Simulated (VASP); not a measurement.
# Si32PC30 (a cell with a defect) in VASP: further runs, part 2 of 2

VASP 6.6.1. The steps go on from the part before.

## Step 3: Relaxation of the atoms, PBE, collinear spin

The input, INCAR:

```
PREC = Accurate ; ENCUT = 520
EDIFF = 1E-6 ; ISMEAR = 0
SIGMA = 0.05 ; LREAL = Auto
LASPH = T ; NELM = 150
ALGO = Normal ; ISIF = 2
LWAVE = F ; LCHARG = F
ISPIN = 2 ; MAGMOM = 0 0 0 0 0 0 0 0 0 0 0 0 0 0 0 0 0 0 0 0 0 0 0 0 0 0 0 0 0 0 0 0 0 0 0 0 0 0 0 0 0 0 0 0 0 0 0 0 0 0 0 0 0 0 0 0 0 0 0 0 0 0 1
LORBIT = 11 ; GGA = PE
IBRION = 2 ; NSW = 80
EDIFFG = -0.03 ; LUSENCCL = F
```

The input, KPOINTS:

```
Automatic mesh
0
Gamma
  1 1 1
```

The input, POSCAR:

```
Si32PC30
1.0
    8.7079860000      0.0000000000      0.0000000000
    0.0000000000      8.7079860000      0.0000000000
    0.0000000000      0.0000000000      8.7079860000
Si C P
32 30 1
Direct
    0.6250000400      0.1250000100      0.1250000100
    0.8750000500      0.3750000200      0.1250000100
    0.8750000500      0.1250000100      0.3750000200
    0.1250000100      0.1250000100      0.1250000100
    0.3750000200      0.3750000200      0.1250000100
    0.6250000400      0.6250000400      0.1250000100
    0.8750000500      0.8750000500      0.1250000100
    0.3750000200      0.1250000100      0.3750000200
    0.6250000400      0.3750000200      0.3750000200
    0.8750000500      0.6250000400      0.3750000200
    0.6250000400      0.1250000100      0.6250000400
    0.8750000500      0.3750000200      0.6250000400
    0.8750000500      0.1250000100      0.8750000500
    0.1250000100      0.6250000400      0.1250000100
    0.3750000200      0.8750000500      0.1250000100
    0.1250000100      0.3750000200      0.3750000200
    0.3750000200      0.6250000400      0.3750000200
    0.6250000400      0.8750000500      0.3750000200
    0.1250000100      0.1250000100      0.6250000400
    0.3750000200      0.3750000200      0.6250000400
    0.6250000400      0.6250000400      0.6250000400
    0.8750000500      0.8750000500      0.6250000400
    0.3750000200      0.1250000100      0.8750000500
    0.6250000400      0.3750000200      0.8750000500
    0.8750000500      0.6250000400      0.8750000500
    0.1250000100      0.8750000500      0.3750000200
    0.1250000100      0.6250000400      0.6250000400
    0.3750000200      0.8750000500      0.6250000400
    0.1250000100      0.3750000200      0.8750000500
    0.3750000200      0.6250000400      0.8750000500
    0.6250000400      0.8750000500      0.8750000500
    0.1250000100      0.8750000500      0.8750000500
    0.5000000300      0.0000000000      0.0000000000
    0.7500000400      0.2500000100      0.0000000000
    0.7500000400      0.0000000000      0.2500000100
    0.0000000000      0.0000000000      0.0000000000
    0.2500000100      0.2500000100      0.0000000000
    0.5000000300      0.5000000300      0.0000000000
    0.7500000400      0.7500000400      0.0000000000
    0.2500000100      0.0000000000      0.2500000100
    0.7500000400      0.5000000300      0.2500000100
    0.5000000300      0.0000000000      0.5000000300
    0.7500000400      0.2500000100      0.5000000300
    0.7500000400      0.0000000000      0.7500000400
    0.0000000000      0.5000000300      0.0000000000
    0.2500000100      0.7500000400      0.0000000000
    0.0000000000      0.2500000100      0.2500000100
    0.5000000300      0.7500000400      0.2500000100
    0.0000000000      0.0000000000      0.5000000300
    0.2500000100      0.2500000100      0.5000000300
    0.5000000300      0.5000000300      0.5000000300
    0.7500000400      0.7500000400      0.5000000300
    0.2500000100      0.0000000000      0.7500000400
    0.5000000300      0.2500000100      0.7500000400
    0.7500000400      0.5000000300      0.7500000400
    0.0000000000      0.7500000400      0.2500000100
    0.0000000000      0.5000000300      0.5000000300
    0.2500000100      0.7500000400      0.5000000300
    0.0000000000      0.2500000100      0.7500000400
    0.2500000100      0.5000000300      0.7500000400
    0.5000000300      0.7500000400      0.7500000400
    0.0000000000      0.7500000400      0.7500000400
    0.2500000100      0.5000000300      0.2500000100
```

Potentials or basis: VASP PAW PBE potentials, release 64 (Si, C, P).

Started as:

```
$ cat potpaw_PBE.64/Si/POTCAR potpaw_PBE.64/C/POTCAR potpaw_PBE.64/P/POTCAR > POTCAR
$ mpirun -np 1 vasp_gam > vasp.out
```

OUTCAR:

```text
PREC = Accurate
   ENCUT = 520
   EDIFF = 1E-6
   ISMEAR = 0
   LREAL = Auto
   LASPH = T
   NELM = 150
   ISIF = 2
   ISPIN = 2
   LORBIT = 11
   GGA = PE
   IBRION = 2
   NSW = 80
   EDIFFG = -0.03

 ion  position               nearest neighbor table
   1  0.625  0.125  0.125-  34 1.89  35 1.89  33 1.89  31 3.08   7 3.08  13 3.08  18 3.08  24 3.08
                            23 3.08  15 3.08   2 3.08   3 3.08   9 3.08   5 3.08   8 3.08
   2  0.875  0.375  0.125-  47 1.89  45 1.89  41 1.89  34 1.89  29 3.08  24 3.08   4 3.08  13 3.08
                            16 3.08  25 3.08  14 3.08   1 3.08   9 3.08   3 3.08   6 3.08  10 3.08
   3  0.875  0.125  0.375-  47 1.89  49 1.89  43 1.89  35 1.89  26 3.08  18 3.08   4 3.08   7 3.08
                            16 3.08  22 3.08  19 3.08   9 3.08   1 3.08   2 3.08  11 3.08  12 3.08
   4  0.125  0.125  0.125-  37 1.89  40 1.89  47 1.89  36 1.89  13 3.08  32 3.08   7 3.08  29 3.08
                             2 3.08   3 3.08  15 3.08  23 3.08  26 3.08  16 3.08   5 3.08   8 3.08
   5  0.375  0.375  0.125-  63 1.89  38 1.89  37 1.89  29 3.08  23 3.08  30 3.08  24 3.08   8 3.08
                            16 3.08   4 3.08  17 3.08   9 3.08  14 3.08   1 3.08   6 3.08
   6  0.625  0.625  0.125-  39 1.89  41 1.89  48 1.89  38 1.89  25 3.08  31 3.08  30 3.08  24 3.08
                             7 3.08  10 3.08  18 3.08  15 3.08   2 3.08  17 3.08   9 3.08   5 3.08
   7  0.875  0.875  0.125-  36 1.89  35 1.89  56 1.89  39 1.89  13 3.08  32 3.08   4 3.08  14 3.08
                            25 3.08  31 3.08   1 3.08   3 3.08  26 3.08   6 3.08  10 3.08  18 3.08
   8  0.375  0.125  0.375-  50 1.89  42 1.89  40 1.89  26 3.08  15 3.08  28 3.08  18 3.08   5 3.08
                             4 3.08  16 3.08   1 3.08  19 3.08  20 3.08   9 3.08  11 3.08
   9  0.625  0.375  0.375-  41 1.89  43 1.89  51 1.89   3 3.08   2 3.08   1 3.08  12 3.08  10 3.08
[... 76 lines left out ...]
  62  0.000  0.750  0.750-  25 1.89  22 1.89  27 1.89  32 1.89
  63  0.250  0.500  0.250-  14 1.89   5 1.89  16 1.89  17 1.89

  LATTYP: Found a simple cubic cell.
 ALAT       =     8.7079860000

  Lattice vectors:

 A1 = (   8.7079860000,   0.0000000000,   0.0000000000)
 A2 = (   0.0000000000,   8.7079860000,   0.0000000000)
 A3 = (   0.0000000000,   0.0000000000,   8.7079860000)

Analysis of symmetry for initial positions (statically):
=====================================================================
 Subroutine PRICEL returns:
 Original cell was already a primitive cell.

 Routine SETGRP: Setting up the symmetry group for a
 simple cubic supercell.

 Subroutine GETGRP returns: Found  2 space group operations
 (whereof  1 operations were pure point group operations)
 out of a pool of 48 trial point group operations.

The static configuration has the point symmetry C_1 .
 The point group associated with its full space group is C_1h.

Analysis of symmetry for dynamics (positions and initial velocities):
=====================================================================
 Subroutine PRICEL returns:
 Original cell was already a primitive cell.

 Routine SETGRP: Setting up the symmetry group for a
 simple cubic supercell.

 Subroutine GETGRP returns: Found  2 space group operations
 (whereof  1 operations were pure point group operations)
 out of a pool of 48 trial point group operations.

The dynamic configuration has the point symmetry C_1 .
 The point group associated with its full space group is C_1h.

Analysis of structural, dynamic, and magnetic symmetry:
=====================================================================
 Subroutine PRICEL returns:
 Original cell was already a primitive cell.

[... 242 lines left out ...]
 maximum number of plane-waves:      8923
 NGX is ok and might be reduce to    70

--------------------------------------- Ionic step        1  -------------------------------------------

 number of electron     253.0000020 magnetization       0.9948329

 Free energy of the ion-electron system (eV)
  ---------------------------------------------------
  ext. energy  EPLUGINS =         0.00000000
  ---------------------------------------------------
  free energy    TOTEN  =      -454.84749558 eV

  energy without entropy =     -454.83957344  energy(sigma->0) =     -454.84353451

------------------------ aborting loop because EDIFF is reached ----------------------------------------

  FORCE on cell =-STRESS in cart. coord.  units (eV):
  Direction    XX          YY          ZZ          XY          YZ          ZX
  --------------------------------------------------------------------------------------
  -------------------------------------------------------------------------------------
  Total       33.9144859     33.9144859     36.2448260     -1.0837879      0.0309112     -0.0309111
  in kB       82.2891646     82.2891646     87.9434371     -2.6296728      0.0750020     -0.0750018
  external PRESSURE =      84.1739221 kB  Pullay stress =       0.0000000 kB
[... 272 lines left out ...]
  FREE ENERGIE OF THE ION-ELECTRON SYSTEM (eV)
  ---------------------------------------------------
  free  energy   TOTEN  =      -459.5221796485 eV

  energy  without entropy=     -459.5220125933  energy(sigma->0) =     -459.52209612

[... ionic steps 4 to 28 ...]

--------------------------------------- Ionic step       29  -------------------------------------------

 number of electron     253.0000006 magnetization       0.9968003

------------------------ aborting loop because EDIFF is reached ----------------------------------------
[... 189 lines left out ...]
--------------------------------------- Ionic step       31  -------------------------------------------

 number of electron     253.0000006 magnetization       0.9968888

 Free energy of the ion-electron system (eV)
  ---------------------------------------------------
  ext. energy  EPLUGINS =         0.00000000
  ---------------------------------------------------
  free energy    TOTEN  =      -460.27600331 eV

  energy without entropy =     -460.27564665  energy(sigma->0) =     -460.27582498

 E-fermi :   9.5140     XC(G=0): -11.3574

 val. band max:        9.4095176204   @ k =   0.0000   0.0000   0.0000
 cond. band min:       9.6185809062   @ k =   0.0000   0.0000   0.0000
 fundamental gap:      0.2090632858
 Fermi energy:         9.5140484316

 spin component 1

 k-point     1 :       0.0000    0.0000    0.0000
  band No.  band energies     occupation
      1      -7.2709      1.00000
      2      -5.8144      1.00000
      3      -5.7931      1.00000
      4      -5.7542      1.00000
      5      -5.6823      1.00000
      6      -5.5680      1.00000
[... 130 lines left out ...]
    137      12.3380      0.00000
    138      12.3388      0.00000
 Fermi energy:         9.5140484316

 spin component 2

 k-point     1 :       0.0000    0.0000    0.0000
  band No.  band energies     occupation
      1      -7.2484      1.00000
      2      -5.7855      1.00000
      3      -5.7648      1.00000
      4      -5.7393      1.00000
      5      -5.6697      1.00000
      6      -5.5461      1.00000
[... 130 lines left out ...]
    137      12.3586      0.00000
    138      12.3929      0.00000
 [bands above 138 left out]

------------------------ aborting loop because EDIFF is reached ----------------------------------------

  FORCE on cell =-STRESS in cart. coord.  units (eV):
  Direction    XX          YY          ZZ          XY          YZ          ZX
  --------------------------------------------------------------------------------------
  -------------------------------------------------------------------------------------
  Total       28.0799756     28.0799756     29.2672369      6.7323510      1.3594304     -1.3594303
  in kB       68.1324713     68.1324713     71.0132090     16.3351891      3.2984841     -3.2984838
  external PRESSURE =      69.0927172 kB  Pullay stress =       0.0000000 kB
[... 78 lines left out ...]
  FREE ENERGIE OF THE ION-ELECTRON SYSTEM (eV)
  ---------------------------------------------------
  free  energy   TOTEN  =      -460.2760033138 eV

  energy  without entropy=     -460.2756466504  energy(sigma->0) =     -460.27582498

 reached required accuracy - stopping structural energy minimisation

 total charge

# of ion       s       p       d       tot
------------------------------------------
    1        0.713   0.913   0.000   1.626
    2        0.695   0.975   0.000   1.671
    3        0.697   0.982   0.000   1.679
    4        0.695   0.975   0.000   1.670
    5        0.730   0.921   0.000   1.651
    6        0.695   0.975   0.000   1.670
[... 55 lines left out ...]
   62        0.837   1.726   0.000   2.563
   63        1.031   1.703   0.000   2.734
--------------------------------------------------
tot         48.699  84.575   0.000 133.274

 magnetization (x)

# of ion       s       p       d       tot
------------------------------------------
    1        0.002   0.005   0.000   0.007
    2       -0.000   0.003   0.000   0.003
    3       -0.000   0.003   0.000   0.003
    4        0.000   0.003   0.000   0.003
    5        0.008   0.015   0.000   0.023
    6        0.000   0.003   0.000   0.003
[... 55 lines left out ...]
   62        0.006   0.000   0.000   0.007
   63        0.003  -0.001   0.000   0.002
--------------------------------------------------
tot          0.081   0.137   0.000   0.218
```

Run time: 43 min. Hardware: 1 × NVIDIA H100 80GB with 1 thread of AMD EPYC 7R13 (Zen 3), shared host; peak memory 1.6 GiB.

Results:

- Free energy: -460.2760 eV
- Energy gained by relaxing: 86.2 meV/atom
- Ionic steps: 31
- Pressure after relaxing: 6.9 GPa
- Largest force after relaxing: 0.017 eV/Å
- Net moment: 1.00 μB per cell
- Site moments: Si +0.01, +0.00, +0.02 (each value once); C +0.01, +0.00, -0.00 (each value once); P +0.00 μB
- Valence electrons inside the program's atomic spheres: Si 1.63, 1.67, 1.68, 1.65, 1.66, 1.71, 1.72 (each value once); C 2.56, 2.53, 2.57, 2.54, 2.58, 2.59, 2.55 (each value once); P 2.73

Forces on the atoms (eV/Å):
```
Si  -0.009  0.009  0.004
Si   0.003 -0.005  0.002
Si   0.010  0.005 -0.010
Si  -0.002  0.001  0.003
Si   0.000  0.000  0.004
Si  -0.001  0.002  0.003
Si   0.000  0.000 -0.001
Si  -0.006 -0.010  0.010
Si   0.010  0.006  0.010
Si   0.011  0.013 -0.001
Si   0.009 -0.009  0.005
Si   0.011 -0.001 -0.002
Si  -0.008 -0.007  0.001
Si  -0.010  0.010 -0.003
Si   0.005 -0.003  0.002
Si   0.000  0.003 -0.007
Si  -0.003  0.000 -0.007
Si  -0.005 -0.010 -0.010
Si  -0.007  0.000 -0.001
Si   0.000  0.000  0.002
Si   0.000  0.007 -0.001
Si  -0.002  0.002  0.000
Si   0.005  0.011  0.005
Si  -0.011 -0.005  0.005
Si   0.002  0.001  0.003
Si  -0.013 -0.011 -0.001
Si   0.001 -0.001 -0.004
Si   0.001 -0.011 -0.002
Si   0.003  0.005  0.006
Si  -0.005 -0.003  0.006
Si   0.007  0.008  0.001
Si  -0.001 -0.002  0.003
C   -0.002  0.003  0.007
C   -0.003  0.002  0.007
C   -0.004  0.004  0.009
C    0.000  0.005 -0.003
C    0.006  0.004  0.011
C   -0.004 -0.006  0.011
C   -0.005  0.000 -0.003
C   -0.001 -0.002 -0.006
C    0.002  0.001 -0.006
C   -0.003 -0.003 -0.001
C    0.003  0.003 -0.001
C    0.005 -0.005  0.003
C    0.006  0.005 -0.001
C   -0.005 -0.006 -0.001
C    0.002  0.002 -0.010
C   -0.002 -0.002 -0.010
C    0.003 -0.004  0.002
C   -0.005  0.004 -0.014
C   -0.004  0.005 -0.014
C    0.004 -0.003  0.002
C   -0.002  0.002  0.001
C   -0.003  0.003 -0.013
C   -0.002  0.002  0.001
C    0.004 -0.004  0.000
C    0.004 -0.005 -0.007
C    0.005 -0.004 -0.007
C    0.002 -0.002  0.010
C    0.000  0.000  0.000
C    0.002 -0.002  0.010
C    0.002 -0.002 -0.009
P   -0.004  0.004  0.005
```

Stress tensor (GPa, compression positive):
```
 6.81  1.63 -0.33
 1.63  6.81  0.33
-0.33  0.33  7.10
```

The path:
| step | energy change (eV) | largest force (eV/Å) | pressure (GPa) |
| --- | --- | --- | --- |
| 1 | 0.0000 | 9.4574 | 8.42 |
| 2 | -2.8522 | 4.1281 | 6.95 |
| 3 | -4.6747 | 1.2418 | 6.58 |
| 4 | -5.0780 | 0.7716 | 6.51 |
| 5 | -5.1227 | 0.5588 | 6.47 |
| 6 | -5.2286 | 0.3541 | 6.53 |
| 7 | -5.2316 | 0.3835 | 6.54 |
| 8 | -5.2719 | 0.2809 | 6.63 |
| 9 | -5.2738 | 0.2638 | 6.65 |
| 10 | -5.2989 | 0.2037 | 6.69 |
| 11 | -5.3023 | 0.2015 | 6.72 |
| 12 | -5.3224 | 0.2098 | 6.74 |
| 13 | -5.3248 | 0.2412 | 6.75 |
| 14 | -5.3410 | 0.1816 | 6.74 |
| 15 | -5.3433 | 0.1593 | 6.75 |
| 16 | -5.3682 | 0.3409 | 6.81 |
| 17 | -5.3878 | 0.2986 | 6.82 |
| 18 | -5.3894 | 0.3267 | 6.82 |
| 19 | -5.3941 | 0.2627 | 6.82 |
| 20 | -5.3950 | 0.2205 | 6.82 |
| 21 | -5.3989 | 0.1923 | 6.83 |
| 22 | -5.4080 | 0.1724 | 6.83 |
| 23 | -5.4146 | 0.1764 | 6.83 |
| 24 | -5.4179 | 0.1530 | 6.84 |
| 25 | -5.4229 | 0.0923 | 6.88 |
| 26 | -5.4230 | 0.0865 | 6.88 |
| 27 | -5.4254 | 0.0671 | 6.89 |
| 28 | -5.4267 | 0.0519 | 6.90 |
| 29 | -5.4276 | 0.0371 | 6.90 |
| 30 | -5.4281 | 0.0322 | 6.90 |
| 31 | -5.4285 | 0.0171 | 6.91 |

Final structure:
```
CELL_PARAMETERS angstrom
8.70799 0.00000 0.00000
0.00000 8.70799 0.00000
0.00000 0.00000 8.70799
ATOMIC_POSITIONS crystal
Si 0.61924 0.13076 0.11195
Si 0.87640 0.37426 0.12332
Si 0.87152 0.12430 0.37500
Si 0.12242 0.12512 0.12309
Si 0.41101 0.33899 0.10044
Si 0.62488 0.62758 0.12309
Si 0.87112 0.87888 0.12161
Si 0.36019 0.11090 0.39014
Si 0.63910 0.38981 0.39014
Si 0.87606 0.62791 0.37786
Si 0.62392 0.12608 0.62765
Si 0.87461 0.37650 0.62709
Si 0.87657 0.12409 0.87494
Si 0.11077 0.63923 0.10765
Si 0.37574 0.87360 0.12332
Si 0.10838 0.35863 0.39130
Si 0.39137 0.64162 0.39130
Si 0.62570 0.87848 0.37500
Si 0.12211 0.12143 0.62703
Si 0.37543 0.37457 0.62903
Si 0.62857 0.62789 0.62703
Si 0.87496 0.87504 0.62398
Si 0.37424 0.12161 0.87179
Si 0.62839 0.37576 0.87179
Si 0.87424 0.62692 0.87426
Si 0.12209 0.87394 0.37786
Si 0.12443 0.62557 0.62564
Si 0.37350 0.87539 0.62709
Si 0.12464 0.37548 0.87599
Si 0.37452 0.62536 0.87599
Si 0.62591 0.87343 0.87494
Si 0.12308 0.87576 0.87426
C 0.49745 0.99718 0.99750
C 0.75282 0.25255 0.99750
C 0.74227 0.00773 0.24751
C 0.99938 0.00001 0.99979
C 0.24875 0.24360 0.99646
C 0.50640 0.50125 0.99646
C 0.74999 0.75062 0.99979
C 0.24929 0.99979 0.24788
C 0.75021 0.50071 0.24788
C 0.50099 0.00175 0.50240
C 0.74825 0.24901 0.50240
C 0.74998 0.00002 0.75011
C 0.99659 0.49976 0.99688
C 0.25024 0.75341 0.99688
C 0.99576 0.24660 0.25011
C 0.50340 0.75424 0.25011
C 0.99787 0.00065 0.49914
C 0.25048 0.24802 0.50690
C 0.50198 0.49952 0.50690
C 0.74935 0.75213 0.49914
C 0.24805 0.99846 0.74900
C 0.50001 0.24999 0.75138
C 0.75154 0.50195 0.74900
C 0.99649 0.75351 0.24937
C 0.99741 0.50099 0.50303
C 0.24901 0.75259 0.50303
C 0.99998 0.25023 0.74842
C 0.24962 0.50038 0.75122
C 0.49977 0.75002 0.74842
C 0.99944 0.75056 0.74896
P 0.26213 0.48787 0.24490
```

Caveat: the k points lie up to 0.72 Å⁻¹ apart.
